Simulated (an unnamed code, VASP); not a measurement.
## Ti3Al in VASP and in the unnamed code

```xyz
4
Lattice="2.8604 0.0000 0.0000 -1.4302 2.4772 0.0000 0.0000 0.0000 9.0481" Properties=species:S:1:pos:R:3 pbc="T T T"
Ti    1.4302    0.8257    0.0000
Ti    0.0000    1.6514    6.8005
Ti    0.0000    1.6514    2.2477
Al    1.4302    0.8257    4.5241
```

Alike in both runs: task relaxation of cell and atoms; functional LDA; k mesh 12 × 12 × 4; occupations fermi-dirac, width 0.15 eV; no spin polarisation.

```csv
,VASP,unnamed code
version,VASP 6.6.1,unnamed code
potentials or method,"VASP PAW LDA potentials, release 64 (Ti_sv, Al)","scalar-relativistic, plane waves, PAW"
plane-wave cutoff (eV),600,420
valence electrons in the cell,39,39
```

The unnamed code gave:

| Property | Result |
| --- | --- |
| gap on the k mesh at the Fermi level, each at its own relaxed structure (eV) | none |
| relaxed volume (Å³/atom) | 16.05 |
| relaxed length of the cell vector where the two differ most in proportion (Å) | 2.856 |

What did VASP give for the same quantities?

gap on the k mesh at the Fermi level, each at its own relaxed structure (eV): none; relaxed volume (Å³/atom): 16.05; relaxed length of the cell vector where the two differ most in proportion (Å): 2.855.

The unnamed code warns that its potentials were made for another functional, while VASP's fit it. LDA's correlation is that of Perdew and Zunger in VASP and of Perdew and Wang (1992) in the unnamed code. A gap of «none» marks a metal or a gap that the smearing closes.

Time and hardware:

- unnamed code: 8.7 s of wall time on 4 threads of an Intel Xeon Platinum 8488C (Sapphire Rapids), started by `dft run input.yaml --threads 4 --pin off --max-ram 10240MiB --backend cpu --events-out ev --progress --plain --runs-dir out`.

Each time is that of a single run on a shared host, so it is rough. The unnamed code's time covers its whole relaxation, of 5 steps. The unnamed code was a development build.
